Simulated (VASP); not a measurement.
Write the native input for VASP 6.6.1 that does the following.

| Quantity | Value |
| --- | --- |
| Task | single point |
| Functional | PBE |
| Potentials or basis | VASP PAW PBE potentials, release 64 (Pt, Br) |
| Cutoff | 520 eV |
| k mesh | 6 × 6 × 4 |
| Occupations | gaussian, width 0.1 eV |
| Spin | no spin polarisation |
| Dipole correction | no |
| Further INCAR settings | ALGO = Normal; EDIFF = 1e-06; NBANDS = 25 |

The structure of PtBr lies in POSCAR:

```
PtBr
1.0
    4.1438261752      0.0000000000      0.0000000000
   -2.0719130875      3.5886587366      0.0000000000
    0.0000000000      0.0000000000      6.6361947187
Pt Br
2 2
Direct
    0.3333333333      0.6666666667      0.0000000000
    0.6666666667      0.3333333333      0.5000000000
    0.3333333333      0.6666666667      0.3821000000
    0.6666666667      0.3333333333      0.8821000000
```

The input as run:

INCAR

```
SYSTEM = PtBr
  ALGO = Normal
  EDIFF = 1E-6
  ENCUT = 520
  GGA = PE
  ISIF = 2
  ISMEAR = 0
  LASPH = .TRUE.
  LCHARG = .FALSE.
  LREAL = .FALSE.
  LWAVE = .FALSE.
  NBANDS = 25
  NELM = 100
  PREC = Accurate
  SIGMA = 0.1
```

KPOINTS

```
k-points
0
G
  6 6 4
  0 0 0
```

Potentials or basis: VASP PAW PBE potentials, release 64 (Pt, Br).

Command:

```bash
$ cat potpaw_PBE.64/Pt/POTCAR potpaw_PBE.64/Br/POTCAR > POTCAR
$ mpirun -np 1 vasp_std > vasp.out
```

Results of the run:

| Quantity | Value |
| --- | --- |
| Pressure | 2.9 GPa |
| Largest force | 0.189 eV/Å |
| Band gap on the k mesh | zero (bands 17 and 18 overlap by 1.59 eV) |

Caveat: spin-orbit coupling is left out, which moves the levels of the heavy elements.

It took 28 s on 1 thread of Intel(R) Xeon(R) 6975P-C (Granite Rapids) (shared host), peak memory 0.23 GiB.
